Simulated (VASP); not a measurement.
Runs of VASP 6.6.1 on ZnS. The structure is that of space group F-43m (No. 216), or close to it. The cells are those of the table. 

| cell | smearing | gap on the mesh (eV) | pressure (GPa) |
| --- | --- | --- | --- |
| a = 3.925 Å, angles 60.0°, 2 atoms | gaussian 0.02 eV | 1.77 | -3.5 |
| a = 3.849 Å, angles 60.0°, 2 atoms | gaussian 0.02 eV | 2.02 | 0.1 |
| a = 3.887 Å, angles 60.0°, 2 atoms | gaussian 0.02 eV | 1.89 | (b) |
| a = 3.875 Å, angles 60.0°, 2 atoms | gaussian 0.01 eV | (a) | (c) |

Alike in all rows: level PBE; potentials or basis VASP PAW PBE potentials, release 64 (Zn, S); no spin polarisation; k mesh 10 × 10 × 10; cutoff (eV) 500.

Q: Fill in the values left out.

A: (a) 1.93; (b) -1.8; (c) -1.2.

Caveats: the cell stands under tension (at least some runs).

Cost: 4 timed runs behind this (PBE single point; inputs of 2 atoms) took 13 to 28 s of wall time each, on one MPI rank of AMD EPYC (Zen 3) or Intel Xeon 8481C. Launch command: `mpirun -np 1 vasp_std > vasp.out`. The hosts were shared, so the times are rough.
